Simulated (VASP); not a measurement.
A run of VASP 6.6.1:

Contents of INCAR:

```
SYSTEM = AlSe
ALGO = Normal
EDIFF = 1E-6
ENCUT = 500
GGA = PE
GGA_COMPAT = .FALSE.
ISIF = 2
ISMEAR = -1
LASPH = .TRUE.
LCHARG = .FALSE.
LREAL = .FALSE.
LWAVE = .FALSE.
NBANDS = 12
NELM = 120
PREC = Accurate
SIGMA = 0.1
```

KPOINTS

```
k-points
0
G
  10 10 10
  0 0 0
```

File POSCAR:

```
AlSe
1.0
    0.0000000000      3.0122550000      3.0122550000
    3.0122550000      0.0000000000      3.0122550000
    3.0122550000      3.0122550000      0.0000000000
Al Se
1 1
Direct
    0.7500000000      0.7500000000      0.7500000000
    0.0000000000      0.0000000000      0.0000000000
```

Potentials or basis: VASP PAW PBE potentials, release 64 (Al, Se).

Command:

```bash
$ cat potpaw_PBE.64/Al/POTCAR potpaw_PBE.64/Se/POTCAR > POTCAR
$ mpirun -np 1 vasp_std > vasp.out
```

Hardware: 1 thread of Intel Xeon 8481C (shared host).

Question: How long does it take, and how much memory?

Answer: It took 16 s on 1 thread of Intel Xeon 8481C, on a shared host, peak memory 0.19 GiB. Counts: scf iterations 12, k points 47.
